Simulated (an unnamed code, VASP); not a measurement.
**ScAs4 in VASP and in the unnamed code**

The input INCAR:

```
ALGO = Normal
EDIFF = 1E-7
EDIFFG = -0.01
ENCUT = 500
GGA = PE
GGA_COMPAT = F
IBRION = 2
ISIF = 3
ISMEAR = 0
LASPH = T
LCHARG = F
LREAL = F
LWAVE = F
NELM = 120
NELMIN = 4
NSW = 100
PREC = Accurate
SIGMA = 0.1
```

KPOINTS

```
k-points
0
Gamma
  12 12 8
```

Contents of POSCAR:

```
ScAs4
1.0
    5.5277875492      0.0000000000      0.0000000000
   -2.7638937746      4.7872044444      0.0000000000
    0.0000000000      0.0000000000      5.1952279597
Sc As
1 4
Direct
    0.0000000000      0.0000000000      0.5000000000
    0.5000000000      0.0000000000      0.5000000000
    0.0000000000      0.5000000000      0.5000000000
    0.5000000000      0.5000000000      0.5000000000
    0.0000000000      0.0000000000      0.0000000000
```

Input for the unnamed code:

```yaml
crystal:
  lattice:
    - [5.5277875492, 0.0, 0.0]
    - [-2.7638937746, 4.7872044444, 0.0]
    - [0.0, 0.0, 5.1952279597]
  atoms:
    - { symbol: Sc, position: [0.0, 0.0, 0.5] }
    - { symbol: As, position: [0.5, 0.0, 0.5] }
    - { symbol: As, position: [0.0, 0.5, 0.5] }
    - { symbol: As, position: [0.5, 0.5, 0.5] }
    - { symbol: As, position: [0.0, 0.0, 0.0] }
basis:
  ecutwfc: 420
kpoints:
  mp_grid: { grid: [12, 12, 8] }
hamiltonian:
  xc: pbe
scf:
  occupations: { method: gaussian, width: 0.1 }
output:
  forces: true
  stress: true
  eigenvalues: true
  write_density: true
  write_potential: true
  elf: true
  volumetric_format: npy
relax:
  adjacent_minimum: "off"
  f_tol: 0.01
  max_steps: 80
  cell: { stress_tol: 0.05 }
```

Alike in both runs: task relaxation of cell and atoms; functional PBE; k mesh 12 × 12 × 8; occupations gaussian, width 0.1 eV; no spin polarisation.

```csv
,VASP,unnamed code
version,VASP 6.6.1,unnamed code
potentials or method,"VASP PAW PBE potentials, release 64 (Sc_sv, As)","scalar-relativistic, plane waves, PAW"
plane-wave cutoff (eV),500,420
valence electrons in the cell,31,71
```

```tsv
	VASP	unnamed code	unnamed code less VASP
gap on the k mesh at the Fermi level, each at its own relaxed structure (eV)	none	none	-
relaxed volume (Å³/atom)	27.66	27.60	-0.062
relaxed length of the cell vector where the two differ most in proportion (Å)	5.538	5.534	-0.0043
```

A gap of «none» marks a metal or a gap that the smearing closes. VASP's potentials hold 31 valence electrons a cell and the unnamed code's 71, so a difference there can come from the potentials and not from the codes.

Wall times: PBE cell relaxation in the unnamed code, 5 min on one thread of Intel Xeon at 2.5 GHz (Skylake/Cascade Lake). The hosts were shared with other jobs. The unnamed code was a development build.
